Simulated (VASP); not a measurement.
Set up this calculation in VASP 6.6.1, as the native input.

| Quantity | Value |
| --- | --- |
| Task | single point |
| Functional | PBE |
| Potentials or basis | VASP PAW PBE potentials, release 64 (O, Cd, Se) |
| Cutoff | 600 eV |
| k mesh | 4 × 4 × 4 |
| Occupations | fermi-dirac, width 0.02 eV |
| Spin | no spin polarisation |
| Dipole correction | no |
| Further INCAR settings | ALGO = Normal; EDIFF = 1e-06; NBANDS = 26 |

The structure of Cd2SeO lies in POSCAR:

```
Cd2SeO
1.0
    4.0169407250      0.0000000000      0.0000000000
    0.0000000000      4.0169407250      0.0000000000
    0.0000000000      0.0000000000      5.3610941230
O Cd Se
1 2 1
Direct
    0.0000000000      0.0000000000      0.0000000000
    0.0000000000      0.5000000000      0.8125683485
    0.5000000000      0.0000000000      0.1874316515
    0.5000000000      0.5000000000      0.5000000000
```

These files were run (other wordings do the same):

INCAR

```
SYSTEM = Cd2SeO
ALGO = Normal
EDIFF = 1E-6
ENCUT = 600
GGA = PE
GGA_COMPAT = .False.
ISIF = 2
ISMEAR = -1
LASPH = .True.
LCHARG = .False.
LREAL = .False.
LWAVE = .False.
NBANDS = 26
NELM = 120
PREC = Accurate
SIGMA = 0.02
```

KPOINTS

```
k-points
0
Gamma
  4 4 4
  0 0 0
```

Potentials or basis: VASP PAW PBE potentials, release 64 (O, Cd, Se).

The run is started by

```sh
$ cat potpaw_PBE.64/O/POTCAR potpaw_PBE.64/Cd/POTCAR potpaw_PBE.64/Se/POTCAR > POTCAR
$ mpirun -np 1 vasp_std > vasp.out
```

It gave:

The pressure is 3.0 GPa and the largest force is 0.109 eV/Å. The band gap on the k mesh is zero (filled and empty bands touch).

Caveat: the k points lie up to 0.39 Å⁻¹ apart; semilocal functionals underestimate gaps, and a narrow one can read as zero.

Wall time 24 s on 1 thread of Intel(R) Xeon(R) Processor (Emerald Rapids), with other jobs on the host, peak memory 0.23 GiB.
